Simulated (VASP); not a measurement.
## Ga14GeN16 (a cell with a defect): single point with PBE

System: Ga14GeN16 (a cell with a defect).

```
Ge Ga N
1.0
     6.43675    0.00000    0.00000
    -3.21837    5.57439    0.00000
     0.00000    0.00000   10.48624
Ge Ga N
1 14 16
Direct
  0.35313 0.17534 0.25737
  0.17222 0.31171 0.49693
  0.32931 0.16343 0.75217
  0.16722 0.32684 0.00226
  0.32939 0.66347 0.25033
  0.17221 0.85806 0.49693
  0.31472 0.65614 0.75030
  0.16722 0.83792 0.00226
  0.83234 0.15248 0.24278
  0.83347 0.16040 0.75249
  0.67078 0.33417 0.96580
  0.83234 0.67741 0.24278
  0.61411 0.80584 0.51197
  0.83347 0.67062 0.75248
  0.65801 0.82778 0.99667
  0.37855 0.18804 0.43362
  0.17990 0.32717 0.18988
  0.32475 0.16115 0.94112
  0.16012 0.32308 0.68116
  0.29094 0.64424 0.43727
  0.17990 0.85028 0.18988
  0.31968 0.65862 0.93502
  0.16013 0.83460 0.68115
  0.87348 0.05800 0.41572
  0.67635 0.33695 0.19468
  0.84080 0.15622 0.94283
  0.66924 0.33340 0.76261
  0.87348 0.81301 0.41573
  0.64793 0.82274 0.17834
  0.84080 0.68213 0.94283
  0.65098 0.82427 0.69050
```

- Program: VASP 6.6.1
- Task: single point
- Functional: PBE
- Potentials or basis: VASP PAW PBE potentials, release 64 (Ge_d, Ga_d, N)
- Cutoff: 520 eV
- k mesh: 1 × 1 × 1
- Occupations: fermi-dirac, width 0.01 eV
- Spin: no spin polarisation

```json
{
  "Pressure": "3.3 GPa",
  "Largest force": "0.041 eV/Å",
  "Band gap on the k mesh": "1.58 eV"
}
```

Forces in eV/Å, atoms in the order of the input:
```
Ge   0.010  0.005  0.024
Ga   0.003 -0.003  0.006
Ga   0.020  0.010  0.000
Ga  -0.002 -0.016 -0.006
Ga   0.013  0.009 -0.007
Ga   0.000  0.003  0.006
Ga   0.003  0.000  0.014
Ga  -0.016  0.009 -0.007
Ga  -0.004 -0.014  0.002
Ga  -0.021  0.017 -0.006
Ga  -0.002 -0.001  0.011
Ga  -0.014  0.002  0.001
Ga  -0.002  0.000  0.023
Ga   0.001 -0.026 -0.006
Ga   0.019  0.010  0.006
N    0.000  0.001 -0.041
N    0.017 -0.003  0.002
N   -0.012 -0.007  0.020
N   -0.002 -0.002 -0.008
N   -0.007 -0.004  0.000
N    0.007  0.016  0.002
N    0.001  0.000  0.000
N   -0.003 -0.002 -0.008
N   -0.014  0.028  0.001
N   -0.014 -0.008 -0.002
N    0.009 -0.007  0.017
N    0.004  0.003 -0.040
N    0.017 -0.026  0.001
N   -0.008 -0.004 -0.007
N   -0.002  0.011  0.018
N    0.001  0.001 -0.016
```

Stress tensor (GPa, compression positive):
```
 5.29  0.97 -1.48
 0.97  4.16 -0.85
-1.48 -0.85  0.48
```

Levels at points of the mesh, in eV from the valence-band top:
| k point | band 134 | band 135 | band 136 | band 137 | band 138 | band 139 | band 140 | band 141 | band 142 | band 143 |
| --- | --- | --- | --- | --- | --- | --- | --- | --- | --- | --- |
| (0.00, 0.00, 0.00) | -0.44 | -0.24 | -0.19 | -0.05 | 0.00 | 1.58 | 3.11 | 3.68 | 3.71 | 3.82 |

Wall time 4.6 min on 1 thread of Intel Xeon 8481C, on a shared host, peak memory 0.42 GiB.

Caveat: the k points lie up to 1.13 Å⁻¹ apart, too coarse for converged energies, forces and pressures.
